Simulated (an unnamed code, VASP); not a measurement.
NiSO: VASP beside the unnamed code

Contents of POSCAR:

```
NiSO
1.0
    3.4144196443      0.0000000000      0.0000000000
   -1.7072098221      2.9569741511      0.0000000000
    0.0000000000      0.0000000000     29.0965856008
Ni O S
1 1 1
Direct
    0.3333333333      0.6666666667      0.3093971110
    0.6666666667      0.3333333333      0.3383744802
    0.6666666667      0.3333333333      0.2801723390
```

Contents of INCAR.step1:

```
PREC = Accurate
ENCUT = 520
ISMEAR = 0
SIGMA = 0.01
LREAL = F
LASPH = T
NELM = 60
LDIPOL = T
IDIPOL = 3
DIPOL = 0.5 0.5 0.309
NBANDS = 18
GGA = PE
ALGO = Normal
EDIFF = 1E-4
LWAVE = T
LCHARG = F
```

Contents of INCAR.step2:

```
PREC = Accurate
ENCUT = 520
EDIFF = 1E-6
ISMEAR = 0
SIGMA = 0.01
LREAL = F
LASPH = T
NELM = 60
ALGO = Normal
ISIF = 2
LWAVE = F
LCHARG = F
LDIPOL = T
IDIPOL = 3
DIPOL = 0.5 0.5 0.309
METAGGA = R2SCAN
LMIXTAU = T
NBANDS = 18
ISTART = 1
```

The input KPOINTS:

```
regular mesh
0
Gamma
  12 12 1
```

Input for the unnamed code:

```yaml
crystal:
  lattice:
    - [3.4144196443, 0.0, 0.0]
    - [-1.7072098221, 2.9569741511, 0.0]
    - [0.0, 0.0, 29.0965856008]
  atoms:
    - { symbol: Ni, position: [0.3333333333, 0.6666666667, 0.309397111] }
    - { symbol: O, position: [0.6666666667, 0.3333333333, 0.3383744802] }
    - { symbol: S, position: [0.6666666667, 0.3333333333, 0.280172339] }
  periodic: [true, true, false]
kpoints:
  mp_grid: { grid: [12, 12, 1] }
  band_path:
    path:
      - [0.0, 0.0, 0.0]
      - [0.5, 0.0, 0.0]
      - [0.3333333333, 0.3333333333, 0.0]
      - [0.1, 0.0, 0.0]
      - [-0.067708, 0.026042, 0.0]
    npoints: 1
hamiltonian:
  xc: r2scan
scf:
  occupations: { method: fixed }
  n_extra_bands: 4
output:
  forces: true
  stress: true
  eigenvalues: true
```

Alike in both runs: task single point; functional r2SCAN; k mesh 12 × 12 × 1; no spin polarisation.

|  | VASP | unnamed code |
| --- | --- | --- |
| version | VASP 6.6.1 | unnamed code |
| potentials or method | VASP PAW PBE potentials, release 64 (Ni, O, S) | plane waves, PAW |
| plane-wave cutoff (eV) | 520 | 500 |
| occupations | gaussian, width 0.01 eV | fixed |
| valence electrons in the cell | 22 | 30 |

```csv
,VASP,unnamed code,unnamed code less VASP
gap on the k mesh at the Fermi level (eV),0.29,0.30,+0.016
rms of the force components (eV/Å),0.008,0.001,-0.0076
```

VASP's potentials were made for PBE, not for r2SCAN. Atom by atom the forces differ by 0.009 eV/Å (rms over components). VASP's potentials hold 22 valence electrons a cell and the unnamed code's 30, so a difference there can come from the potentials and not from the codes.

Time and hardware:

|  | VASP | unnamed code |
| --- | --- | --- |
| wall time | not given | 30 s |
| run on | 1 core | 4 threads |
| processor | virtual AMD Turin | Intel Xeon at 2.5 GHz (Skylake/Cascade Lake) |
| launch command | `mpirun -np 1 vasp_std > vasp.out` | `dft run input.yaml --threads 4 --pin off --max-ram 5529MiB --backend cpu --events-out ev --progress --plain --runs-dir out` |

Each time is that of a single run on a host shared with other jobs, which can slow it. A time includes anything else that the run computed. The unnamed code was a development build.
